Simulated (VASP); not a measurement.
# La (Fm-3m) in VASP: notebook

The runs below take La through single point, with r2SCAN.

Program: VASP 6.6.1. These are calculated values, not measurements. Logs are shortened: lines on timing, memory, paths and dates and some standing lists are left out, and cuts for length are marked.

## 1. The cell of the first run

It takes space group Fm-3m (No. 225, cubic). Conventional cell: a = 5.291 Å, b = 5.291 Å, c = 5.291 Å, α = 90.00°, β = 90.00°, γ = 90.00°. Within 4.9 Å of La (site symmetry m-3m) lie 12 La at 3.74 Å.

This isn't the form of La at room conditions, which is double hcp.

## 2. Single point, r2SCAN

POSCAR reads:

```
La
1.0
    0.0000000000      2.6455000000      2.6455000000
    2.6455000000      0.0000000000      2.6455000000
    2.6455000000      2.6455000000      0.0000000000
La
1
Direct
    0.0000000000      0.0000000000      0.0000000000
```

INCAR.step1 reads:

```
SYSTEM = La
PREC = Accurate
ENCUT = 550
ISMEAR = 1
SIGMA = 0.1
LREAL = .False.
LASPH = .True.
NELM = 200
NBANDS = 12
GGA = PE
ALGO = Normal
EDIFF = 1E-5
LWAVE = .True.
LCHARG = .False.
GGA_COMPAT = .False.
LMAXMIX = 6
```

INCAR.step2 reads:

```
SYSTEM = La
PREC = Accurate
ENCUT = 550
EDIFF = 1E-6
ISMEAR = 1
SIGMA = 0.1
LREAL = .False.
LASPH = .True.
NELM = 200
ALGO = Normal
ISIF = 2
LWAVE = .False.
LCHARG = .False.
METAGGA = R2SCAN
LMIXTAU = .True.
NBANDS = 12
ISTART = 1
GGA_COMPAT = .False.
LMAXMIX = 6
```

KPOINTS reads:

```
Automatic mesh
0
Gamma
  8 8 8
  0 0 0
```

Potentials or basis: VASP PAW PBE potentials, release 64 (La).

Launch:

```bash
$ cat potpaw_PBE.64/La/POTCAR > POTCAR
$ cp INCAR.step1 INCAR
$ mpirun -np 1 vasp_std > vasp.out
$ cp INCAR.step2 INCAR
$ mpirun -np 1 vasp_std > vasp.out
```

OUTCAR:

```text
SYSTEM = La
   PREC = Accurate
   ENCUT = 550
   EDIFF = 1E-6
   ISMEAR = 1
   LREAL = .False.
   LASPH = .True.
   NELM = 200
   ISIF = 2
   METAGGA = R2SCAN
   ISTART = 1

 ion  position               nearest neighbor table
   1  0.000  0.000  0.000-

  LATTYP: Found a face centered cubic cell.
 ALAT       =     5.2910000000

  Lattice vectors:

 A1 = (   0.0000000000,   2.6455000000,   2.6455000000)
 A2 = (   2.6455000000,   0.0000000000,   2.6455000000)
 A3 = (   2.6455000000,   2.6455000000,   0.0000000000)

Analysis of symmetry for initial positions (statically):
=====================================================================
 Subroutine PRICEL returns:
 Original cell was already a primitive cell.

 Routine SETGRP: Setting up the symmetry group for a
 face centered cubic supercell.

 Subroutine GETGRP returns: Found 48 space group operations
 (whereof 48 operations were pure point group operations)
 out of a pool of 48 trial point group operations.

The static configuration has the point symmetry O_h .

Analysis of symmetry for dynamics (positions and initial velocities):
=====================================================================
 Subroutine PRICEL returns:
 Original cell was already a primitive cell.

 Routine SETGRP: Setting up the symmetry group for a
 face centered cubic supercell.

 Subroutine GETGRP returns: Found 48 space group operations
 (whereof 48 operations were pure point group operations)
 out of a pool of 48 trial point group operations.

The dynamic configuration has the point symmetry O_h .

 Subroutine INISYM returns: Found 48 space group operations
 (whereof 48 operations are pure point group operations),
 and found     1 'primitive' translations

----------------------------------------------------------------------------------------

                                     Primitive cell

  volume of cell :      37.0300

  direct lattice vectors                    reciprocal lattice vectors
     0.000000000  2.645500000  2.645500000    -0.189000189  0.189000189  0.189000189
     2.645500000  0.000000000  2.645500000     0.189000189 -0.189000189  0.189000189
     2.645500000  2.645500000  0.000000000     0.189000189  0.189000189 -0.189000189

  length of vectors
     3.741301979  3.741301979  3.741301979     0.327357930  0.327357930  0.327357930

  position of ions in fractional coordinates (direct lattice)
     0.000000000  0.000000000  0.000000000

  ion indices of the primitive-cell ions
   primitive index   ion index
                 1           1

----------------------------------------------------------------------------------------

 KPOINTS: Automatic mesh

Automatic generation of k-mesh.
 Grid dimensions read from file:
 generate k-points for:    8    8    8

 Generating k-lattice:

  Cartesian coordinates                     Fractional coordinates (reciprocal lattice)
    -0.023625024  0.023625024  0.023625024     0.125000000  0.000000000  0.000000000
     0.023625024 -0.023625024  0.023625024     0.000000000  0.125000000  0.000000000
     0.023625024  0.023625024 -0.023625024     0.000000000  0.000000000  0.125000000

  Length of vectors
     0.040919741  0.040919741  0.040919741

  Shift w.r.t. Gamma in fractional coordinates (k-lattice)
     0.000000000  0.000000000  0.000000000

 Subroutine IBZKPT returns following result:
 ===========================================

 Found     29 irreducible k-points:

 Following reciprocal coordinates:
            Coordinates               Weight
  0.000000  0.000000  0.000000      1.000000
  0.125000  0.000000  0.000000      8.000000
  0.250000  0.000000  0.000000      8.000000
  0.375000  0.000000  0.000000      8.000000
  0.500000  0.000000  0.000000      4.000000
  0.125000  0.125000  0.000000      6.000000
[... 16 lines left out ...]
  0.500000  0.250000  0.125000     48.000000
 -0.375000  0.250000  0.125000     24.000000
 [... further k-points ...]
   k-points           NKPTS =     29   k-points in BZ     NKDIM =     29   number of bands    NBANDS=     12
   number of dos      NEDOS =    301   number of ions     NIONS =      1
   total plane-waves  NPLWV =  27000
   dimension x,y,z NGX =    30 NGY =   30 NGZ =   30
   dimension x,y,z NGXF=    60 NGYF=   60 NGZF=   60
   ions per type =               1
   NGX,Y,Z   is equivalent  to a cutoff of  13.33, 13.33, 13.33 a.u.
   NGXF,Y,Z  is equivalent  to a cutoff of  26.66, 26.66, 26.66 a.u.
 SYSTEM =  La
   PREC   = accura    normal or accurate (medium, high low for compatibility)
   ISTART =      1    job   : 0-new  1-cont  2-samecut
   ICHARG =      0    charge: 1-file 2-atom 10-const
   ISPIN  =      1    spin polarized calculation?
   LNONCOLLINEAR =      F non collinear calculations
   LSORBIT =      F    spin-orbit coupling
   LASPH  =      T    aspherical Exc in radial PAW
   ENCUT  =  550.0 eV  40.42 Ry    6.36 a.u.   7.15  7.15  7.15*2*pi/ulx,y,z
   NELM   =    200;   NELMIN=  2; NELMDL=  0     # of ELM steps
   EDIFF  = 0.1E-05   stopping-criterion for ELM
   LREAL  =      F    real-space projection
   EDIFFG = 0.1E-04   stopping-criterion for IOM
   NSW    =      0    number of steps for IOM
   IBRION =     -1    ionic relax: 0-MD 1-quasi-New 2-CG
   NFREE  =      0    steps in history (QN), initial steepest desc. (CG)
   ISIF   =      2    stress and relaxation
   ISYM   =      2    0-nonsym 1-usesym 2-fastsym
   POTIM  = 0.5000    time-step for ionic-motion
   TEBEG  =    0.0;   TEEND  =   0.0 temperature during run
   PSTRESS=    0.0 pullay stress
   NELECT =      11.0000    total number of electrons
   NUPDOWN=      -1.0000    fix difference up-down
   EMIN   =  10.00;   EMAX   =-10.00  energy-range for DOS
   EFERMI =   0.00;   METHOD = LEGACY
   ISMEAR =     1;   SIGMA  =   0.10  broadening in eV -4-tet -1-fermi 0-gaus
   EFERMI_NEDOS =   21; number of points for ismear=-14 and -15
   IALGO  =     38    algorithm
   IMIX   =      4    mixing-type and parameters
     AMIX     =   0.40;   BMIX     =  1.00
     AMIX_MAG =   1.60;   BMIX_MAG =  1.00
  volume/ion in A,a.u.               =      37.03       249.89
  Fermi-wavevector in a.u.,A,eV,Ry     =   1.092332  2.064208 16.234322  1.193189
  Thomas-Fermi vector in A             =   2.228595
   LORBIT       =      0    0 simple, 1 ext, 2 COOP (PROOUT), +10 PAW based schemes
   METAGGA = R2SCAN    functional components
   LHFCALC =     F    Hartree Fock is set to
   AEXX    =    0.0000 exact exchange contribution
   IVDW    =     0    specifies the selected vdW correction
   LEPSILON=     F    determine dielectric tensor
   LRPA    =     F    only Hartree local field effects (RPA)
 non-spin polarized calculation
 Methfessel and Paxton  Order N= 1 SIGMA  =   0.10
  energy-cutoff  :      550.00
  volume of cell :       37.03
 maximum number of plane-waves:      1106
 NGX is ok and might be reduce to    30

 number of electron      11.0000000 magnetization

 Free energy of the ion-electron system (eV)
  ---------------------------------------------------
  ext. energy  EPLUGINS =         0.00000000
  ---------------------------------------------------
  free energy    TOTEN  =       -29.73606209 eV

  energy without entropy =      -29.73379803  energy(sigma->0) =      -29.73530740

 E-fermi :   8.0115     XC(G=0): -10.2303

 val. band max:        7.8005991429   @ k =   0.3750   0.2500   0.1250
 cond. band min:       8.0272811689   @ k =   0.5000   0.2500   0.1250
 fundamental gap:      0.2266820260
 Fermi energy:         8.0115308814

 k-point     1 :       0.0000    0.0000    0.0000
  band No.  band energies     occupation
      1     -26.0627      2.00000
      2      -8.5617      2.00000
      3      -8.5617      2.00000
      4      -8.5617      2.00000
      5       4.6813      2.00000
      6       9.5153     -0.00000
      7       9.6614     -0.00000
      8       9.6614     -0.00000
      9       9.6614     -0.00000
     10      10.1108      0.00000
     11      10.1108      0.00000
     12      10.1108      0.00000

 k-point     2 :       0.1250    0.0000    0.0000
  band No.  band energies     occupation
      1     -26.0320      2.00000
      2      -8.8006      2.00000
      3      -8.5889      2.00000
      4      -8.5889      2.00000
      5       5.1506      2.00000
      6       8.8197     -0.00000
      7       9.7269     -0.00000
      8       9.7269     -0.00000
      9       9.9916     -0.00000
     10      10.1091      0.00000
     11      10.1091      0.00000
     12      10.2763      0.00000

 k-point     3 :       0.2500    0.0000    0.0000
  band No.  band energies     occupation
      1     -25.9567      2.00000
      2      -9.3372      2.00000
      3      -8.6536      2.00000
      4      -8.6536      2.00000
      5       6.0531      2.00000
      6       8.5577     -0.00000
      7       9.7095     -0.00000
      8       9.7095     -0.00000
      9       9.8351     -0.00000
     10      10.1274      0.00000
     11      10.1274      0.00000
     12      10.6263      0.00000
[... 286 lines left out ...]
 k-point    23 :       0.5000    0.2500    0.1250
  band No.  band energies     occupation
      1     -25.8377      2.00000
      2      -9.7158      2.00000
      3      -9.0952      2.00000
      4      -8.8242      2.00000
      5       7.2541      2.00000
      6       8.0273      0.73705
      7       8.5953     -0.00000
      8      10.0076     -0.00000
      9      10.1704      0.00000
     10      10.1988      0.00000
     11      10.4265      0.00000
     12      10.5746      0.00000

 k-point    24 :      -0.3750    0.2500    0.1250
  band No.  band energies     occupation
      1     -25.8115      2.00000
      2      -9.8269      2.00000
      3      -9.1457      2.00000
      4      -8.8683      2.00000
      5       7.2838      2.00000
      6       7.7906      2.00766
      7       9.3080     -0.00000
      8       9.9031     -0.00000
      9      10.0681      0.00000
     10      10.2094      0.00000
     11      10.4731      0.00000
     12      10.6166      0.00000

 [... further k-points ...]

------------------------ aborting loop because EDIFF is reached ----------------------------------------

  FORCE on cell =-STRESS in cart. coord.  units (eV):
  Direction    XX          YY          ZZ          XY          YZ          ZX
  --------------------------------------------------------------------------------------
  -------------------------------------------------------------------------------------
  Total       -0.0551371     -0.0551371     -0.0551371      0.0000000      0.0000000     -0.0000000
  in kB       -2.3856185     -2.3856185     -2.3856185      0.0000000      0.0000000     -0.0000000
  external PRESSURE =      -2.3856185 kB  Pullay stress =       0.0000000 kB

 VOLUME and BASIS-vectors are now :
 -----------------------------------------------------------------------------
  energy-cutoff  :      550.00
  volume of cell :       37.03
      direct lattice vectors                 reciprocal lattice vectors
     0.000000000  2.645500000  2.645500000    -0.189000189  0.189000189  0.189000189
     2.645500000  0.000000000  2.645500000     0.189000189 -0.189000189  0.189000189
     2.645500000  2.645500000  0.000000000     0.189000189  0.189000189 -0.189000189

 POSITION                                       TOTAL-FORCE (eV/Angst)
 -----------------------------------------------------------------------------------
      0.00000      0.00000      0.00000         0.000000      0.000000     -0.000000
 -----------------------------------------------------------------------------------
    total drift:                               -0.000000      0.000000      0.000000

  FREE ENERGIE OF THE ION-ELECTRON SYSTEM (eV)
  ---------------------------------------------------
  free  energy   TOTEN  =       -29.7360620882 eV

  energy  without entropy=      -29.7337980314  energy(sigma->0) =      -29.73530740
```

It took 74 s on 1 thread of AMD EPYC 7R13 (Zen 3), shared host; peak memory 0.15 GiB.

Results:

- Free energy: -29.7361 eV
- Pressure: -0.2 GPa
- Band gap on the k mesh: zero (an odd number of electrons rules out a gap without spin polarisation)

Caveat: the PAW data sets were made with another functional, which shifts forces and pressure a little; spin-orbit coupling is left out, which moves the levels of the heavy elements.

## 3. Single point, r2SCAN

POSCAR is that of step 2.

INCAR.step1 reads:

```
PREC = Accurate
ENCUT = 550
ISMEAR = 1
SIGMA = 0.1
LREAL = F
LASPH = T
NELM = 200
NBANDS = 12
GGA = PE
ALGO = Normal
EDIFF = 1E-5
LWAVE = T
LCHARG = F
GGA_COMPAT = F
LMAXMIX = 6
```

INCAR.step2 reads:

```
PREC = Accurate
ENCUT = 550
EDIFF = 1E-6
ISMEAR = 1
SIGMA = 0.1
LREAL = F
LASPH = T
NELM = 200
ALGO = Normal
ISIF = 2
LWAVE = F
LCHARG = F
METAGGA = R2SCAN
LMIXTAU = T
NBANDS = 12
ISTART = 1
GGA_COMPAT = F
LMAXMIX = 6
```

KPOINTS reads:

```
regular mesh
0
Gamma
  8 8 8
```

Potentials or basis: VASP PAW PBE potentials, release 64 (La).

Launch:

```bash
$ cat potpaw_PBE.64/La/POTCAR > POTCAR
$ cp INCAR.step1 INCAR
$ mpirun -np 1 vasp_std > vasp.out
$ cp INCAR.step2 INCAR
$ mpirun -np 1 vasp_std > vasp.out
```

Run time: 75 s. Hardware: 1 thread of AMD EPYC 7R13 (Zen 3), shared host; peak memory 0.15 GiB.

The run converged. Its results:

* Free energy: -29.7361 eV
* Pressure: -0.2 GPa
* Band gap on the k mesh: zero (an odd number of electrons rules out a gap without spin polarisation)

Levels at points of the mesh, in eV from the Fermi level:
| k point | band 1 | band 2 | band 3 | band 4 | band 5 | band 6 | band 7 | band 8 | band 9 | band 10 |
| --- | --- | --- | --- | --- | --- | --- | --- | --- | --- | --- |
| (0.00, 0.00, 0.00) | -34.07 | -16.57 | -16.57 | -16.57 | -3.33 | 1.50 | 1.65 | 1.65 | 1.65 | 2.10 |
| (0.50, 0.00, 0.00) | -33.86 | -18.03 | -16.75 | -16.75 | -1.79 | 1.41 | 1.41 | 1.52 | 2.05 | 2.15 |
| (0.50, 0.50, 0.00) | -33.79 | -17.93 | -17.08 | -17.08 | -2.13 | -1.48 | 2.17 | 2.21 | 2.21 | 2.24 |

Caveat: the PAW data sets were made with another functional, which shifts forces and pressure a little; spin-orbit coupling is left out, which moves the levels of the heavy elements.

The gap in the log of VASP goes by the Fermi energy; the results here count the filled bands.